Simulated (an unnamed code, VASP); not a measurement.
**One calculation of ScAl3, two programs**

```xyz
4
Lattice="5.6835 0.0000 0.0000 -2.8417 4.9221 0.0000 0.0000 0.0000 2.8606" Properties=species:S:1:pos:R:3 pbc="T T T"
Sc    0.0000    0.0000    0.0000
Al    2.8417    0.0000    0.0000
Al   -1.4209    2.4610    0.0000
Al    1.4209    2.4610    0.0000
```

Alike in both runs: functional PBE; k mesh 12 × 12 × 16; occupations gaussian, width 0.1 eV; no spin polarisation.

The unnamed code relaxed the structure, and its values are those at the end. VASP's run is a single point on that final structure, the one shown.

```csv
,VASP,unnamed code
version,VASP 6.6.1,unnamed code
potentials or method,"VASP PAW PBE potentials, release 64 (Sc_sv, Al)","scalar-relativistic, plane waves, PAW"
plane-wave cutoff (eV),520,420
valence electrons in the cell,20,20
```

|  | VASP | unnamed code | unnamed code less VASP |
| --- | --- | --- | --- |
| gap on the k mesh at the Fermi level (eV) | none | none | - |
| pressure (GPa) | 0.0 | 0.0 | -0.02 |

A gap of «none» marks a metal or a gap that the smearing closes.

Cost of the runs:

|  | unnamed code | VASP |
| --- | --- | --- |
| wall time | 51 s | not given |
| run on | 1 thread | 1 core |
| processor | Intel Xeon Platinum 8259CL (Skylake/Cascade Lake) | Intel Xeon 8259CL |
| launch command | `dft run input.yaml --threads 1 --pin off --max-ram 2560MiB --backend cpu --events-out ev --progress --plain --runs-dir out` | `mpirun -np 1 vasp_std > vasp.out` |

Each run was timed once on a shared host, so it is rough. The unnamed code's time covers its whole relaxation, of 4 steps. The unnamed code was a development build. These times show the scale of the cost.
